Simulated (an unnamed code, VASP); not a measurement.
SiC20 in VASP and in the unnamed code

```
CELL_PARAMETERS angstrom
4.93005 0.00000 0.00000
-1.23251 7.07369 0.00000
0.00000 0.00000 22.12935
ATOMIC_POSITIONS crystal
C 0.38582 0.54327 0.18076
C 0.88582 0.54327 0.18076
C 0.27220 0.08881 0.22674
C 0.77220 0.08881 0.22674
C 0.40100 0.60398 0.24207
C 0.90100 0.60398 0.24207
C 0.02979 0.11916 0.25740
C 0.52979 0.11916 0.25740
C 0.15859 0.63434 0.27273
C 0.65859 0.63434 0.27273
C 0.04611 0.18443 0.31991
C 0.54611 0.18443 0.31991
C 0.15376 0.61504 0.33682
C 0.65376 0.61504 0.33682
C 0.30848 0.23391 0.34806
C 0.80848 0.23391 0.34806
C 0.38806 0.55223 0.36300
C 0.88806 0.55223 0.36300
C 0.34455 0.37820 0.39447
C 0.84455 0.37820 0.39447
Si 0.59455 0.37820 0.53455
```

Alike in both runs: task single point; functional PBE; dispersion D3(BJ); k mesh 6 × 4 × 1; occupations gaussian, width 0.1 eV; no spin polarisation.

```csv
,VASP,unnamed code
version,VASP 6.6.1,unnamed code
potentials or method,"VASP PAW PBE potentials, release 64 (C, Si)","scalar-relativistic, plane waves, PAW"
plane-wave cutoff (eV),520,420
valence electrons in the cell,84,84
```

VASP gave:

| Item | Value |
| --- | --- |
| gap on the k mesh at the Fermi level (eV) | none |
| rms of the force components (eV/Å) | 0.726 |

**Question.** Which values does the unnamed code return?

**Answer.** gap on the k mesh at the Fermi level (eV): none; rms of the force components (eV/Å): 0.734.

Atom by atom the forces differ by 0.020 eV/Å (rms over components). A gap of «none» marks a metal or a gap that the smearing closes. The unnamed code's warnings: vacuum below fermi.

Time and hardware:

- unnamed code: 58 s of wall time on 4 threads of an Intel Xeon Platinum 8488C (Sapphire Rapids), started by `dft run input.yaml --threads 4 --pin off --max-ram 12288MiB --backend cpu --events-out ev --progress --plain --runs-dir out`.

Each time is that of a single run on a shared host, so it is rough. A time includes anything else that the run computed. The unnamed code was a development build. These times show the scale of the cost.
